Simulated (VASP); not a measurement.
# Co (P6_3/mmc) in VASP: further runs

The runs below take Co through single point, with PBEsol.

All numbers are computed with VASP 6.6.1; they aren't measurements. Logs are shortened: lines on timing, memory, paths and dates and some standing lists are left out, and cuts for length are marked.

## 1. The cell of the first run

Symmetry: P6_3/mmc, No. 194, hexagonal system. Conventional cell: a = 2.398 Å, b = 2.398 Å, c = 7.778 Å, α = 90.00°, β = 90.00°, γ = 120.00°. Within 3.2 Å of Co (site symmetry -6m2) lie 12 Co at 2.39 to 2.40 Å. Co (site symmetry -3m) has 12 Co at 2.39 to 2.40 Å within 3.2 Å.

## 2. Single point, PBEsol, collinear spin, ferromagnetic start

Input file INCAR:

```
PREC = Accurate
ENCUT = 520
EDIFF = 1E-6
ISMEAR = -1
SIGMA = 0.05
LREAL = False
LASPH = True
NELM = 150
ALGO = Normal
ISIF = 2
LWAVE = False
LCHARG = False
ISPIN = 2
MAGMOM = 2 2 2 2
LORBIT = 11
LMAXMIX = 4
GGA = PS
NBANDS = 30
```

Input file KPOINTS:

```
regular mesh
0
Gamma
  12 12 4
```

Input file POSCAR:

```
Co
1.0
    2.3979579691      0.0000000000      0.0000000000
   -1.1989789846      2.0766925184      0.0000000000
    0.0000000000      0.0000000000      7.7784300077
Co
4
Direct
    0.6666666667      0.3333333333      0.7500000000
    0.0000000000      0.0000000000      0.5000000000
    0.3333333333      0.6666666667      0.2500000000
    0.0000000000      0.0000000000      0.0000000000
```

Potentials or basis: VASP PAW PBE potentials, release 64 (Co).

Started as:

```
cat potpaw_PBE.64/Co/POTCAR > POTCAR
mpirun -np 1 vasp_std > vasp.out
```

OUTCAR:

```text
PREC = Accurate
   ENCUT = 520
   EDIFF = 1E-6
   ISMEAR = -1
   LREAL = False
   LASPH = True
   NELM = 150
   ISIF = 2
   ISPIN = 2
   LORBIT = 11
   GGA = PS

 ion  position               nearest neighbor table
   1  0.667  0.333  0.750-   2 2.39   4 2.39   2 2.39   4 2.39   2 2.39   4 2.39
   2  0.000  0.000  0.500-   1 2.39   3 2.39   3 2.39   1 2.39   1 2.39   3 2.39
   3  0.333  0.667  0.250-   2 2.39   4 2.39   2 2.39   4 2.39   2 2.39   4 2.39
   4  0.000  0.000  0.000-   1 2.39   3 2.39   3 2.39   1 2.39   1 2.39   3 2.39

  LATTYP: Found a hexagonal cell.
 ALAT       =     2.3979579691
 C/A-ratio  =     3.2437724547

  Lattice vectors:

 A1 = (   2.3979579691,   0.0000000000,   0.0000000000)
 A2 = (  -1.1989789846,   2.0766925184,   0.0000000000)
 A3 = (   0.0000000000,   0.0000000000,   7.7784300077)

Analysis of symmetry for initial positions (statically):
=====================================================================
 Subroutine PRICEL returns:
 Original cell was already a primitive cell.

 Routine SETGRP: Setting up the symmetry group for a
 hexagonal supercell.

 Subroutine GETGRP returns: Found 24 space group operations
 (whereof 12 operations were pure point group operations)
 out of a pool of 24 trial point group operations.

The static configuration has the point symmetry D_3d.
 The point group associated with its full space group is D_6h.

Analysis of symmetry for dynamics (positions and initial velocities):
=====================================================================
 Subroutine PRICEL returns:
 Original cell was already a primitive cell.

 Routine SETGRP: Setting up the symmetry group for a
 hexagonal supercell.

 Subroutine GETGRP returns: Found 24 space group operations
 (whereof 12 operations were pure point group operations)
 out of a pool of 24 trial point group operations.

The dynamic configuration has the point symmetry D_3d.
 The point group associated with its full space group is D_6h.

Analysis of structural, dynamic, and magnetic symmetry:
=====================================================================
 Subroutine PRICEL returns:
 Original cell was already a primitive cell.

 Routine SETGRP: Setting up the symmetry group for a
 hexagonal supercell.

 Subroutine GETGRP returns: Found 24 space group operations
 (whereof 12 operations were pure point group operations)
 out of a pool of 24 trial point group operations.

The overall configuration has the point symmetry D_3d.
 The point group associated with its full space group is D_6h.

 Subroutine INISYM returns: Found 24 space group operations
 (whereof 12 operations are pure point group operations),
 and found     1 'primitive' translations

----------------------------------------------------------------------------------------

                                     Primitive cell

  volume of cell :      38.7352

  direct lattice vectors                    reciprocal lattice vectors
     2.397957969  0.000000000  0.000000000     0.417021488  0.240767468  0.000000000
    -1.198978985  2.076692518  0.000000000     0.000000000  0.481534937  0.000000000
     0.000000000  0.000000000  7.778430008     0.000000000  0.000000000  0.128560648

  length of vectors
     2.397957969  2.397957969  7.778430008     0.481534937  0.481534937  0.128560648

  position of ions in fractional coordinates (direct lattice)
     0.666666667  0.333333333  0.750000000
     0.000000000  0.000000000  0.500000000
     0.333333333  0.666666667  0.250000000
     0.000000000  0.000000000  0.000000000

  ion indices of the primitive-cell ions
   primitive index   ion index
                 1           1
                 2           2
                 3           3
                 4           4

----------------------------------------------------------------------------------------

 KPOINTS: regular mesh

Automatic generation of k-mesh.
 Grid dimensions read from file:
 generate k-points for:   12   12    4

 Generating k-lattice:

  Cartesian coordinates                     Fractional coordinates (reciprocal lattice)
     0.034751791  0.020063956  0.000000000     0.083333333  0.000000000  0.000000000
     0.000000000  0.040127911  0.000000000     0.000000000  0.083333333  0.000000000
     0.000000000  0.000000000  0.032140162     0.000000000  0.000000000  0.250000000

  Length of vectors
     0.040127911  0.040127911  0.032140162

  Shift w.r.t. Gamma in fractional coordinates (k-lattice)
     0.000000000  0.000000000  0.000000000

 Subroutine IBZKPT returns following result:
 ===========================================

 Found     57 irreducible k-points:

 Following reciprocal coordinates:
            Coordinates               Weight
  0.000000  0.000000  0.000000      1.000000
  0.083333  0.000000  0.000000      6.000000
  0.166667  0.000000  0.000000      6.000000
  0.250000  0.000000  0.000000      6.000000
  0.333333  0.000000  0.000000      6.000000
  0.416667  0.000000  0.000000      6.000000
[... 16 lines left out ...]
  0.250000  0.000000  0.250000     12.000000
  0.333333  0.000000  0.250000     12.000000
 [... further k-points ...]
   k-points           NKPTS =     57   k-points in BZ     NKDIM =     57   number of bands    NBANDS=     30
   number of dos      NEDOS =    301   number of ions     NIONS =      4
   total plane-waves  NPLWV =  19440
   dimension x,y,z NGX =    18 NGY =   18 NGZ =   60
   dimension x,y,z NGXF=    36 NGYF=   36 NGZF=  120
   ions per type =               4
   NGX,Y,Z   is equivalent  to a cutoff of  12.48, 12.48, 12.82 a.u.
   NGXF,Y,Z  is equivalent  to a cutoff of  24.96, 24.96, 25.65 a.u.
 SYSTEM =  unknown system
   PREC   = accura    normal or accurate (medium, high low for compatibility)
   ISTART =      0    job   : 0-new  1-cont  2-samecut
   ICHARG =      2    charge: 1-file 2-atom 10-const
   ISPIN  =      2    spin polarized calculation?
   LNONCOLLINEAR =      F non collinear calculations
   LSORBIT =      F    spin-orbit coupling
   LASPH  =      T    aspherical Exc in radial PAW
   ENCUT  =  520.0 eV  38.22 Ry    6.18 a.u.   4.46  4.46 14.46*2*pi/ulx,y,z
   NELM   =    150;   NELMIN=  2; NELMDL= -5     # of ELM steps
   EDIFF  = 0.1E-05   stopping-criterion for ELM
   LREAL  =      F    real-space projection
   EDIFFG = 0.1E-04   stopping-criterion for IOM
   NSW    =      0    number of steps for IOM
   IBRION =     -1    ionic relax: 0-MD 1-quasi-New 2-CG
   NFREE  =      0    steps in history (QN), initial steepest desc. (CG)
   ISIF   =      2    stress and relaxation
   ISYM   =      2    0-nonsym 1-usesym 2-fastsym
   POTIM  = 0.5000    time-step for ionic-motion
   TEBEG  =    0.0;   TEEND  =   0.0 temperature during run
   PSTRESS=    0.0 pullay stress
   NELECT =      36.0000    total number of electrons
   NUPDOWN=      -1.0000    fix difference up-down
   EMIN   =  10.00;   EMAX   =-10.00  energy-range for DOS
   EFERMI =   0.00;   METHOD = LEGACY
   ISMEAR =    -1;   SIGMA  =   0.05  broadening in eV -4-tet -1-fermi 0-gaus
   EFERMI_NEDOS =   21; number of points for ismear=-14 and -15
   IALGO  =     38    algorithm
   IMIX   =      4    mixing-type and parameters
     AMIX     =   0.40;   BMIX     =  1.00
     AMIX_MAG =   1.60;   BMIX_MAG =  1.00
  volume/ion in A,a.u.               =       9.68        65.35
  Fermi-wavevector in a.u.,A,eV,Ry     =   1.597621  3.019066 34.727413  2.552393
  Thomas-Fermi vector in A             =   2.695199
   LORBIT       =     11    0 simple, 1 ext, 2 COOP (PROOUT), +10 PAW based schemes
   GGA     = PS    functional components
   LHFCALC =     F    Hartree Fock is set to
   AEXX    =    0.0000 exact exchange contribution
   IVDW    =     0    specifies the selected vdW correction
   LEPSILON=     F    determine dielectric tensor
   LRPA    =     F    only Hartree local field effects (RPA)
 spin polarized calculation
  energy-cutoff  :      520.00
  volume of cell :       38.74
 maximum number of plane-waves:      1067
 NGX is ok and might be reduce to    18

 number of electron      36.0000043 magnetization       6.0555057

 Free energy of the ion-electron system (eV)
  ---------------------------------------------------
  ext. energy  EPLUGINS =         0.00000000
  ---------------------------------------------------
  free energy    TOTEN  =       -30.76995915 eV

  energy without entropy =      -30.73825379  energy(sigma->0) =      -30.75410647

 E-fermi :  11.8324     XC(G=0): -14.2658

 val. band max:       11.8281053283   @ k =   0.1667   0.0000   0.2500
 cond. band min:      11.8348943438   @ k =   0.2500   0.0000   0.0000
 fundamental gap:      0.0067890155
 Fermi energy:        11.8324361175

 spin component 1

 k-point     1 :       0.0000    0.0000    0.0000
  band No.  band energies     occupation
      1       2.1100      1.00000
      2       4.5066      1.00000
      3       4.5283      1.00000
      4       6.0775      1.00000
      5       8.6073      1.00000
      6       8.6421      1.00000
[... 22 lines left out ...]
     29      35.0594      0.00000
     30      36.1149      0.00000

 k-point     2 :       0.0833    0.0000    0.0000
  band No.  band energies     occupation
      1       2.3762      1.00000
      2       4.7320      1.00000
      3       4.7530      1.00000
      4       6.2498      1.00000
      5       8.4100      1.00000
      6       8.5240      1.00000
[... 22 lines left out ...]
     29      34.2431      0.00000
     30      34.4757      0.00000

 k-point     3 :       0.1667    0.0000    0.0000
  band No.  band energies     occupation
      1       3.1427      1.00000
      2       5.3289      1.00000
      3       5.3479      1.00000
      4       6.6828      1.00000
      5       8.0760      1.00000
      6       8.2685      1.00000
[... 682 lines left out ...]
     29      28.9956      0.00000
     30      31.4724      0.00000

 k-point    24 :       0.3333    0.0000    0.2500
  band No.  band energies     occupation
      1       5.5532      1.00000
      2       5.9517      1.00000
      3       6.4993      1.00000
      4       6.9975      1.00000
      5       7.3264      1.00000
      6       7.4662      1.00000
[... 22 lines left out ...]
     29      27.8602      0.00000
     30      28.6190      0.00000

 [... further k-points ...]

 spin component 2

 k-point     1 :       0.0000    0.0000    0.0000
  band No.  band energies     occupation
      1       2.2018      1.00000
      2       4.6798      1.00000
      3       4.6850      1.00000
      4       6.9619      1.00000
      5       9.8545      1.00000
      6       9.9043      1.00000
[... 22 lines left out ...]
     29      34.9169      0.00000
     30      35.9962      0.00000

 k-point     2 :       0.0833    0.0000    0.0000
  band No.  band energies     occupation
      1       2.4693      1.00000
      2       4.9098      1.00000
      3       4.9147      1.00000
      4       7.1515      1.00000
      5       9.6873      1.00000
      6       9.8228      1.00000
[... 22 lines left out ...]
     29      34.2575      0.00000
     30      34.5773      0.00000

 k-point     3 :       0.1667    0.0000    0.0000
  band No.  band energies     occupation
      1       3.2436      1.00000
      2       5.5414      1.00000
      3       5.5452      1.00000
      4       7.6407      1.00000
      5       9.3640      1.00000
      6       9.5628      1.00000
[... 682 lines left out ...]
     29      29.4372      0.00000
     30      31.8105      0.00000

 k-point    24 :       0.3333    0.0000    0.2500
  band No.  band energies     occupation
      1       5.8778      1.00000
      2       6.4947      1.00000
      3       7.3695      1.00000
      4       8.0816      1.00000
      5       8.4311      1.00000
      6       8.6705      1.00000
[... 22 lines left out ...]
     29      28.2794      0.00000
     30      29.0812      0.00000

 [... further k-points ...]
[... 5 lines left out ...]
  --------------------------------------------------------------------------------------
  -------------------------------------------------------------------------------------
  Total        4.5490566      4.5490566      4.5541884     -0.0000000     -0.0000000     -0.0000000
  in kB      188.1595271    188.1595270    188.3717870     -0.0000000     -0.0000000     -0.0000000
  external PRESSURE =     188.2302804 kB  Pullay stress =       0.0000000 kB

 VOLUME and BASIS-vectors are now :
 -----------------------------------------------------------------------------
  energy-cutoff  :      520.00
  volume of cell :       38.74
      direct lattice vectors                 reciprocal lattice vectors
     2.397957969  0.000000000  0.000000000     0.417021488  0.240767468  0.000000000
    -1.198978985  2.076692518  0.000000000     0.000000000  0.481534937  0.000000000
     0.000000000  0.000000000  7.778430008     0.000000000  0.000000000  0.128560648

 POSITION                                       TOTAL-FORCE (eV/Angst)
 -----------------------------------------------------------------------------------
      1.19898      0.69223      5.83382         0.000000     -0.000000      0.000000
      0.00000      0.00000      3.88922        -0.000000      0.000000     -0.000000
     -0.00000      1.38446      1.94461        -0.000000      0.000000     -0.000000
      0.00000      0.00000      0.00000        -0.000000      0.000000     -0.000000
 -----------------------------------------------------------------------------------
    total drift:                                0.000000     -0.000000      0.000000

  FREE ENERGIE OF THE ION-ELECTRON SYSTEM (eV)
  ---------------------------------------------------
  free  energy   TOTEN  =       -30.7699591539 eV

  energy  without entropy=      -30.7382537857  energy(sigma->0) =      -30.75410647

 total charge

# of ion       s       p       d       tot
------------------------------------------
    1        0.540   0.635   7.341   8.517
    2        0.541   0.631   7.350   8.522
    3        0.540   0.635   7.341   8.517
    4        0.541   0.631   7.350   8.522
--------------------------------------------------
tot          2.163   2.531  29.383  34.077

 magnetization (x)

# of ion       s       p       d       tot
------------------------------------------
    1       -0.015  -0.049   1.584   1.519
    2       -0.015  -0.047   1.558   1.496
    3       -0.015  -0.049   1.584   1.519
    4       -0.015  -0.047   1.558   1.496
--------------------------------------------------
tot         -0.061  -0.192   6.284   6.030
```

Run time: 3 min. Hardware: 1 thread of Intel Xeon 6975P-C (Granite Rapids), shared host; peak memory 0.22 GiB.

Results:

```yaml
Free_energy: -30.7700 eV
Pressure: 18.8 GPa
Net_moment: 6.06 μB per cell
Site_moments: Co +1.52, +1.50 (each value once) μB
Valence_electrons_inside_the_program's_atomic_spheres: Co 8.52
```

Levels at points of the mesh, in eV from the Fermi level:
Spin up:
| k point | band 18 | band 19 | band 20 | band 21 | band 22 | band 23 | band 24 | band 25 |
| --- | --- | --- | --- | --- | --- | --- | --- | --- |
| (0.00, 0.00, 0.00) | -1.39 | -1.39 | -1.01 | -1.01 | -0.54 | -0.54 | -0.29 | 7.33 |
| (0.50, 0.00, 0.00) | -0.30 | -0.27 | -0.25 | 0.24 | 1.45 | 2.91 | 3.56 | 7.96 |
| (0.00, 0.00, 0.50) | -1.56 | -1.56 | -1.56 | -0.75 | -0.75 | -0.75 | -0.75 | 10.42 |
| (0.50, 0.00, 0.50) | -0.46 | -0.31 | -0.31 | 1.51 | 1.51 | 3.18 | 3.18 | 8.27 |
Spin down:
| k point | band 10 | band 11 | band 12 | band 13 | band 14 | band 15 | band 16 | band 17 | band 18 | band 19 |
| --- | --- | --- | --- | --- | --- | --- | --- | --- | --- | --- |
| (0.00, 0.00, 0.00) | -1.41 | -1.32 | -1.06 | -1.06 | -1.00 | -1.00 | -0.23 | -0.06 | -0.06 | 0.36 |
| (0.50, 0.00, 0.00) | -1.44 | -0.96 | -0.21 | -0.18 | 0.56 | 1.27 | 1.30 | 1.35 | 1.35 | 1.45 |
| (0.00, 0.00, 0.50) | -1.31 | -1.31 | -1.31 | -1.18 | -1.18 | -1.18 | -1.18 | 0.17 | 0.17 | 0.17 |
| (0.50, 0.00, 0.50) | -1.10 | -1.00 | -1.00 | -0.29 | -0.29 | 0.87 | 0.87 | 1.30 | 1.30 | 1.44 |

Caveat: the cell stands under pressure; the PAW data sets were made with another functional, which shifts forces and pressure a little.

[end of part 1 of 2]
